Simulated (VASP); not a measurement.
Input of a VASP 6.6.1 run:

Contents of INCAR:

```
PREC     = Accurate       # precision mode
ENCUT    = 500            # plane-wave cutoff, eV
EDIFF    = 1E-6           # SCF threshold, eV
ISMEAR   = 0              # smearing method
SIGMA    = 0.02           # smearing width, eV
LREAL    = False          # projectors in reciprocal space
LASPH    = True           # aspherical terms in the spheres
NELM     = 120            # most SCF steps
ALGO     = Normal         # electronic algorithm
ISIF     = 2              # what is computed and relaxed
LWAVE    = False          # write WAVECAR
LCHARG   = True           # write CHGCAR
GGA      = PE             # functional
IVDW     = 12             # dispersion correction
LELF     = True           # ELF
LVHAR    = True         
NBANDS   = 20             # bands
GGA_COMPAT= False
```

The input KPOINTS:

```
regular mesh
0
Gamma
  9 9 6
```

Contents of POSCAR:

```
SnS2
1.0
    3.6693901231      0.0000000000      0.0000000000
   -1.8346950616      3.1777850630      0.0000000000
    0.0000000000      0.0000000000      5.8072187221
Sn S
1 2
Direct
    0.0000000000      0.0000000000      0.0000000000
    0.3333333333      0.6666666667      0.2545551926
    0.6666666667      0.3333333333      0.7454448074
```

Potentials or basis: VASP PAW PBE potentials, release 64 (Sn_d, S).

Command:

```console
$ cat potpaw_PBE.64/Sn_d/POTCAR potpaw_PBE.64/S/POTCAR > POTCAR
$ mpirun -np 1 vasp_std > vasp.out
```

Question: What does it give for the pressure?

Answer: -0.1 GPa.

Question: What does it give for the largest force?

Answer: 0.007 eV/Å.

Question: What does it give for the dispersion energy per atom?

Answer: -0.328 eV.

Question: What does it give for the band gap on the k mesh?

Answer: 1.25 eV (least direct gap 1.73 eV).

Forces on the atoms (eV/Å):
```
Sn   0.000  0.000  0.000
S    0.000  0.000 -0.007
S    0.000  0.000  0.007
```

Caveat: spin-orbit coupling is left out, which moves the levels of the heavy elements. A k mesh can miss the band edges.

The PBE+D3(BJ) single point behind this (3 atoms in its input) took 77 s of wall time on one MPI rank of Intel Xeon Platinum 8259CL (Skylake/Cascade Lake). The host was shared with other jobs.
